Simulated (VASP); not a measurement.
# BC5 (F-43m) in VASP: single point with PBE

Aim: the single point of BC5 with PBE.

Program: VASP 6.6.1. These are calculated values, not measurements. Logs are shortened: lines on timing, memory, paths and dates and some standing lists are left out, and cuts for length are marked.

## 1. The cell of the first run

It takes space group F-43m (No. 216, cubic). Conventional cell: a = 5.869 Å, b = 5.869 Å, c = 5.869 Å, α = 90.00°, β = 90.00°, γ = 90.00°. Within 3.3 Å of B (site symmetry -43m) lie 16 C at 2.51 to 2.54 Å. C (site symmetry -43m) has 12 C at 2.40 Å and 4 B at 2.54 Å within 3.2 Å. Within 2.1 Å of C (site symmetry 3m) lie 3 C at 1.57 Å.

The cell was generated, and may not be a known phase.

## 2. Single point, PBE, collinear spin

INCAR

```
SYSTEM = BC5
ALGO = Normal
EDIFF = 1E-6
ENCUT = 1300
GGA = PE
GGA_COMPAT = .FALSE.
ISIF = 2
ISMEAR = 0
ISPIN = 2
LASPH = .TRUE.
LCHARG = .FALSE.
LORBIT = 11
LREAL = .FALSE.
LWAVE = .FALSE.
MAGMOM = 0 1 1 1 1 1
NBANDS = 24
NELM = 200
PREC = Accurate
SIGMA = 0.1
```

KPOINTS

```
k-points
0
G
  6 6 6
  0 0 0
```

POSCAR

```
BC5
1.0
    0.0000000000      2.9343934917      2.9343934917
    2.9343934917      0.0000000000      2.9343934917
    2.9343934917      2.9343934917      0.0000000000
B C
1 5
Direct
    0.7500000000      0.7500000000      0.7500000000
    0.5000000000      0.5000000000      0.5000000000
    0.1555386778      0.5333839665      0.1555386778
    0.1555386778      0.1555386778      0.1555386778
    0.5333839665      0.1555386778      0.1555386778
    0.1555386778      0.1555386778      0.5333839665
```

Potentials or basis: VASP PAW PBE potentials, release 64 (B_h, C_h).

On the command line:

```console
cat potpaw_PBE.64/B_h/POTCAR potpaw_PBE.64/C_h/POTCAR > POTCAR
mpirun -np 1 vasp_std > vasp.out
```

OUTCAR:

```text
SYSTEM = BC5
   EDIFF = 1E-6
   ENCUT = 1300
   GGA = PE
   ISIF = 2
   ISMEAR = 0
   ISPIN = 2
   LASPH = .TRUE.
   LORBIT = 11
   LREAL = .FALSE.
   NELM = 200
   PREC = Accurate

 ion  position               nearest neighbor table
   1  0.750  0.750  0.750-
   2  0.500  0.500  0.500-
   3  0.156  0.533  0.156-
   4  0.156  0.156  0.156-
   5  0.533  0.156  0.156-
   6  0.156  0.156  0.533-

  LATTYP: Found a face centered cubic cell.
 ALAT       =     5.8687869834

  Lattice vectors:

 A1 = (   0.0000000000,   2.9343934917,   2.9343934917)
 A2 = (   2.9343934917,   0.0000000000,   2.9343934917)
 A3 = (   2.9343934917,   2.9343934917,   0.0000000000)

Analysis of symmetry for initial positions (statically):
=====================================================================
 Subroutine PRICEL returns:
 Original cell was already a primitive cell.

 Routine SETGRP: Setting up the symmetry group for a
 face centered cubic supercell.

 Subroutine GETGRP returns: Found 24 space group operations
 (whereof 24 operations were pure point group operations)
 out of a pool of 48 trial point group operations.

The static configuration has the point symmetry T_d .

Analysis of symmetry for dynamics (positions and initial velocities):
=====================================================================
 Subroutine PRICEL returns:
 Original cell was already a primitive cell.

 Routine SETGRP: Setting up the symmetry group for a
 face centered cubic supercell.

 Subroutine GETGRP returns: Found 24 space group operations
 (whereof 24 operations were pure point group operations)
 out of a pool of 48 trial point group operations.

The dynamic configuration has the point symmetry T_d .

Analysis of structural, dynamic, and magnetic symmetry:
=====================================================================
 Subroutine PRICEL returns:
 Original cell was already a primitive cell.

 Routine SETGRP: Setting up the symmetry group for a
 face centered cubic supercell.

 Subroutine GETGRP returns: Found 24 space group operations
 (whereof 24 operations were pure point group operations)
 out of a pool of 48 trial point group operations.

The overall configuration has the point symmetry T_d .

 Subroutine INISYM returns: Found 24 space group operations
 (whereof 24 operations are pure point group operations),
 and found     1 'primitive' translations

----------------------------------------------------------------------------------------

                                     Primitive cell

  volume of cell :      50.5342

  direct lattice vectors                    reciprocal lattice vectors
     0.000000000  2.934393492  2.934393492    -0.170392962  0.170392962  0.170392962
     2.934393492  0.000000000  2.934393492     0.170392962 -0.170392962  0.170392962
     2.934393492  2.934393492  0.000000000     0.170392962  0.170392962 -0.170392962

  length of vectors
     4.149859073  4.149859073  4.149859073     0.295129268  0.295129268  0.295129268

  position of ions in fractional coordinates (direct lattice)
     0.750000000  0.750000000  0.750000000
     0.500000000  0.500000000  0.500000000
     0.155538678  0.533383966  0.155538678
     0.155538678  0.155538678  0.155538678
     0.533383966  0.155538678  0.155538678
     0.155538678  0.155538678  0.533383966

  ion indices of the primitive-cell ions
   primitive index   ion index
                 1           1
                 2           2
                 3           3
                 4           4
                 5           5
                 6           6

----------------------------------------------------------------------------------------

 KPOINTS: k-points

Automatic generation of k-mesh.
 Grid dimensions read from file:
 generate k-points for:    6    6    6

 Generating k-lattice:

  Cartesian coordinates                     Fractional coordinates (reciprocal lattice)
    -0.028398827  0.028398827  0.028398827     0.166666667  0.000000000  0.000000000
     0.028398827 -0.028398827  0.028398827     0.000000000  0.166666667  0.000000000
     0.028398827  0.028398827 -0.028398827     0.000000000  0.000000000  0.166666667

  Length of vectors
     0.049188211  0.049188211  0.049188211

  Shift w.r.t. Gamma in fractional coordinates (k-lattice)
     0.000000000  0.000000000  0.000000000

 Subroutine IBZKPT returns following result:
 ===========================================

 Found     16 irreducible k-points:

 Following reciprocal coordinates:
            Coordinates               Weight
  0.000000  0.000000  0.000000      1.000000
  0.166667  0.000000  0.000000      8.000000
  0.333333  0.000000  0.000000      8.000000
  0.500000  0.000000  0.000000      4.000000
  0.166667  0.166667  0.000000      6.000000
  0.333333  0.166667  0.000000     24.000000
[... 8 lines left out ...]
 -0.333333  0.333333  0.166667     24.000000
 -0.333333  0.500000  0.166667     12.000000
   k-points           NKPTS =     16   k-points in BZ     NKDIM =     16   number of bands    NBANDS=     24
   number of dos      NEDOS =    301   number of ions     NIONS =      6
   total plane-waves  NPLWV = 125000
   dimension x,y,z NGX =    50 NGY =   50 NGZ =   50
   dimension x,y,z NGXF=   100 NGYF=  100 NGZF=  100
   ions per type =               1   5
   NGX,Y,Z   is equivalent  to a cutoff of  20.03, 20.03, 20.03 a.u.
   NGXF,Y,Z  is equivalent  to a cutoff of  40.06, 40.06, 40.06 a.u.
 SYSTEM =  BC5
   PREC   = accura    normal or accurate (medium, high low for compatibility)
   ISTART =      0    job   : 0-new  1-cont  2-samecut
   ICHARG =      2    charge: 1-file 2-atom 10-const
   ISPIN  =      2    spin polarized calculation?
   LNONCOLLINEAR =      F non collinear calculations
   LSORBIT =      F    spin-orbit coupling
   LASPH  =      T    aspherical Exc in radial PAW
   ENCUT  = 1300.0 eV  95.55 Ry    9.77 a.u.  12.20 12.20 12.20*2*pi/ulx,y,z
   NELM   =    200;   NELMIN=  2; NELMDL= -5     # of ELM steps
   EDIFF  = 0.1E-05   stopping-criterion for ELM
   LREAL  =      F    real-space projection
   EDIFFG = 0.1E-04   stopping-criterion for IOM
   NSW    =      0    number of steps for IOM
   IBRION =     -1    ionic relax: 0-MD 1-quasi-New 2-CG
   NFREE  =      0    steps in history (QN), initial steepest desc. (CG)
   ISIF   =      2    stress and relaxation
   ISYM   =      2    0-nonsym 1-usesym 2-fastsym
   POTIM  = 0.5000    time-step for ionic-motion
   TEBEG  =    0.0;   TEEND  =   0.0 temperature during run
   PSTRESS=    0.0 pullay stress
   NELECT =      23.0000    total number of electrons
   NUPDOWN=      -1.0000    fix difference up-down
   EMIN   =  10.00;   EMAX   =-10.00  energy-range for DOS
   EFERMI =   0.00;   METHOD = LEGACY
   ISMEAR =     0;   SIGMA  =   0.10  broadening in eV -4-tet -1-fermi 0-gaus
   EFERMI_NEDOS =   21; number of points for ismear=-14 and -15
   IALGO  =     38    algorithm
   IMIX   =      4    mixing-type and parameters
     AMIX     =   0.40;   BMIX     =  1.00
     AMIX_MAG =   1.60;   BMIX_MAG =  1.00
  volume/ion in A,a.u.               =       8.42        56.84
  Fermi-wavevector in a.u.,A,eV,Ry     =   1.259280  2.379695 21.575942  1.585787
  Thomas-Fermi vector in A             =   2.392848
   LORBIT       =     11    0 simple, 1 ext, 2 COOP (PROOUT), +10 PAW based schemes
   GGA     = PE    functional components
   LHFCALC =     F    Hartree Fock is set to
   AEXX    =    0.0000 exact exchange contribution
   IVDW    =     0    specifies the selected vdW correction
   LEPSILON=     F    determine dielectric tensor
   LRPA    =     F    only Hartree local field effects (RPA)
 spin polarized calculation
 Gauss-broadening in eV      SIGMA  =   0.10
  energy-cutoff  :     1300.00
  volume of cell :       50.53
 maximum number of plane-waves:      5410
 NGX is ok and might be reduce to    50

 number of electron      23.0000000 magnetization      -0.1021872

 number of electron      23.0000000 magnetization       0.0008582

 Free energy of the ion-electron system (eV)
  ---------------------------------------------------
  ext. energy  EPLUGINS =         0.00000000
  ---------------------------------------------------
  free energy    TOTEN  =       -29.45410855 eV

  energy without entropy =      -29.43198915  energy(sigma->0) =      -29.44304885

 E-fermi :   6.1298     XC(G=0): -11.7297

 val. band max:        6.1193175686   @ k =  -0.3333   0.1667   0.0000
 cond. band min:       6.1319766229   @ k =  -0.3333   0.3333   0.1667
 fundamental gap:      0.0126590543
 Fermi energy:         6.1297763381

 spin component 1

 k-point     1 :       0.0000    0.0000    0.0000
  band No.  band energies     occupation
      1     -14.4913      1.00000
      2      -5.0085      1.00000
      3      -2.5485      1.00000
      4      -2.5485      1.00000
      5      -2.5485      1.00000
      6       0.5798      1.00000
[... 405 lines left out ...]
     22      16.5627      0.00000
     23      17.6373      0.00000
 Fermi energy:         6.1297763381

 spin component 2

 k-point     1 :       0.0000    0.0000    0.0000
  band No.  band energies     occupation
      1     -14.4911      1.00000
      2      -5.0084      1.00000
      3      -2.5482      1.00000
      4      -2.5482      1.00000
      5      -2.5482      1.00000
      6       0.5799      1.00000
[... 405 lines left out ...]
     22      16.5630      0.00000
     23      17.6376      0.00000
 [bands above 23 left out]

------------------------ aborting loop because EDIFF is reached ----------------------------------------

  FORCE on cell =-STRESS in cart. coord.  units (eV):
  Direction    XX          YY          ZZ          XY          YZ          ZX
  --------------------------------------------------------------------------------------
  -------------------------------------------------------------------------------------
  Total        0.1004770      0.1004770      0.1004770      0.0000000      0.0000000      0.0000000
  in kB        3.1856080      3.1856080      3.1856080      0.0000000      0.0000000      0.0000000
  external PRESSURE =       3.1856080 kB  Pullay stress =       0.0000000 kB

 VOLUME and BASIS-vectors are now :
 -----------------------------------------------------------------------------
  energy-cutoff  :     1300.00
  volume of cell :       50.53
      direct lattice vectors                 reciprocal lattice vectors
     0.000000000  2.934393492  2.934393492    -0.170392962  0.170392962  0.170392962
     2.934393492  0.000000000  2.934393492     0.170392962 -0.170392962  0.170392962
     2.934393492  2.934393492  0.000000000     0.170392962  0.170392962 -0.170392962

 POSITION                                       TOTAL-FORCE (eV/Angst)
 -----------------------------------------------------------------------------------
      4.40159      4.40159      4.40159         0.000000      0.000000      0.000000
      2.93439      2.93439      2.93439         0.000000      0.000000      0.000000
      2.02157      0.91282      2.02157        -0.014105      0.014105     -0.014105
      0.91282      0.91282      0.91282         0.014105      0.014105      0.014105
      0.91282      2.02157      2.02157         0.014105     -0.014105     -0.014105
      2.02157      2.02157      0.91282        -0.014105     -0.014105      0.014105
 -----------------------------------------------------------------------------------
    total drift:                                0.000000      0.000000      0.000000

  FREE ENERGIE OF THE ION-ELECTRON SYSTEM (eV)
  ---------------------------------------------------
  free  energy   TOTEN  =       -29.4541085537 eV

  energy  without entropy=      -29.4319891450  energy(sigma->0) =      -29.44304885

 total charge

# of ion       s       p       d       tot
------------------------------------------
    1        0.263   0.151   0.000   0.414
    2        0.657   0.535   0.000   1.192
    3        0.530   0.816   0.000   1.345
    4        0.530   0.816   0.000   1.345
    5        0.530   0.816   0.000   1.345
    6        0.530   0.816   0.000   1.345
--------------------------------------------------
tot          3.038   3.950   0.000   6.987

 magnetization (x)

# of ion       s       p       d       tot
------------------------------------------
    1        0.000  -0.000   0.000  -0.000
    2       -0.000  -0.000   0.000  -0.000
    3        0.000   0.000   0.000   0.000
    4        0.000   0.000   0.000   0.000
    5        0.000   0.000   0.000   0.000
    6        0.000   0.000   0.000   0.000
--------------------------------------------------
tot          0.000   0.000   0.000   0.000
```

Run time: 2 min. Hardware: 1 thread of Intel Xeon 6975P-C (Granite Rapids), shared host; peak memory 0.48 GiB.

What came out:

- Free energy: -29.4541 eV
- Pressure: 0.3 GPa
- Largest force: 0.024 eV/Å
- Net moment: 0.00 μB per cell
- Valence electrons inside the program's atomic spheres: B 0.41; C 1.19, 1.34 (each value once)

Forces on the atoms (eV/Å):
```
B    0.000  0.000  0.000
C    0.000  0.000  0.000
C   -0.014  0.014 -0.014
C    0.014  0.014  0.014
C    0.014 -0.014 -0.014
C   -0.014 -0.014  0.014
```

Levels at points of the mesh, in eV from the Fermi level:
Spin up:
| k point | band 9 | band 10 | band 11 | band 12 | band 13 | band 14 | band 15 | band 16 |
| --- | --- | --- | --- | --- | --- | --- | --- | --- |
| (0.00, 0.00, 0.00) | -3.74 | -2.16 | -2.16 | -0.57 | -0.11 | -0.11 | -0.11 | 4.20 |
| (0.50, 0.00, 0.00) | -2.86 | -1.37 | -0.40 | -0.40 | 0.67 | 0.67 | 1.83 | 4.51 |
| (0.50, 0.50, 0.00) | -0.90 | -0.31 | -0.31 | 0.14 | 0.14 | 1.54 | 2.07 | 3.66 |
Spin down:
```csv
k point,band 8,band 9,band 10,band 11,band 12,band 13,band 14,band 15,band 16,band 17
"(0.00, 0.00, 0.00)",-3.74,-3.74,-2.16,-2.16,-0.57,-0.11,-0.11,-0.11,4.20,4.20
"(0.50, 0.00, 0.00)",-4.33,-2.86,-1.37,-0.40,-0.40,0.67,0.67,1.83,4.51,4.51
"(0.50, 0.50, 0.00)",-2.25,-0.90,-0.31,-0.31,0.15,0.15,1.54,2.07,3.66,3.66
```
